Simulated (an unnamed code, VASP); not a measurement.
# One calculation of BN, two programs

Contents of INCAR:

```
ALGO     = Normal         # electronic algorithm
EDIFF    = 1E-6           # SCF threshold, eV
ENCUT    = 600            # plane-wave cutoff, eV
GGA      = CA             # functional
GGA_COMPAT= False        
ISIF     = 2              # what is computed and relaxed
ISMEAR   = 0              # smearing method
LASPH    = True           # aspherical terms in the spheres
LCHARG   = False          # write CHGCAR
LREAL    = False          # projectors in reciprocal space
LWAVE    = False          # write WAVECAR
NBANDS   = 11             # bands
NELM     = 120            # most SCF steps
PREC     = Accurate       # precision mode
SIGMA    = 0.05           # smearing width, eV
```

File KPOINTS:

```
k-points
0
Gamma
  12 12 12
```

Contents of POSCAR:

```
BN
1.0
    0.0000000000      1.7656330851      1.7656330851
    1.7656330851      0.0000000000      1.7656330851
    1.8641554113      1.8641554113     -0.0985223262
B N
1 1
Direct
    0.0000000000      0.0000000000      0.0000000000
    0.7500000000      0.7500000000      0.7500000000
```

Input for the unnamed code:

```yaml
crystal:
  lattice:
    - [0.0, 1.7656330851, 1.7656330851]
    - [1.7656330851, 0.0, 1.7656330851]
    - [1.8641554113, 1.8641554113, -0.0985223262]
  atoms:
    - { symbol: B, position: [0.0, 0.0, 0.0] }
    - { symbol: "N", position: [0.75, 0.75, 0.75] }
basis:
  ecutwfc: 520.0
kpoints:
  mp_grid: { grid: [12, 12, 12] }
hamiltonian:
  xc: lda
  pseudopotentials: { kind: paw, paw: { folder: soft_1 } }
scf:
  occupations: { method: gaussian, width: 0.05 }
output:
  forces: true
  stress: true
  eigenvalues: true
```

Alike in both runs: task single point; functional LDA; k mesh 12 × 12 × 12; occupations gaussian, width 0.05 eV; no spin polarisation.

|  | VASP | unnamed code |
| --- | --- | --- |
| version | VASP 6.6.1 | unnamed code |
| potentials or method | VASP PAW LDA potentials, release 64 (B, N) | scalar-relativistic, plane waves, PAW |
| plane-wave cutoff (eV) | 600 | 520 |
| valence electrons in the cell | 8 | 8 |

```csv
,VASP,unnamed code,unnamed code less VASP
gap on the k mesh at the Fermi level (eV),4.04,4.05,+0.011
least direct gap on the mesh (eV),6.29,6.30,+0.002
pressure (GPa),-11.0,-11.8,-0.80
"traceless stress, the component that is largest in VASP (GPa)",-22.42,-22.27,+0.147
rms of the force components (eV/Å),0.113,0.125,+0.0120
```

The unnamed code warns that its potentials were made for another functional, while VASP's fit it. LDA's correlation is that of Perdew and Zunger in VASP and of Perdew and Wang (1992) in the unnamed code. Atom by atom the forces differ by 0.012 eV/Å (rms over components).

How long it took:

- unnamed code: 5.2 s of wall time on 1 thread of an Arm Neoverse N1, started by `dft run input.yaml --threads 1 --pin off --max-ram 2048MiB --backend cpu --events-out ev --progress --plain --runs-dir out`.

Each time is that of a single run on a shared host, so it is rough. A run may also have computed things that aren't shown. The unnamed code was a development build.
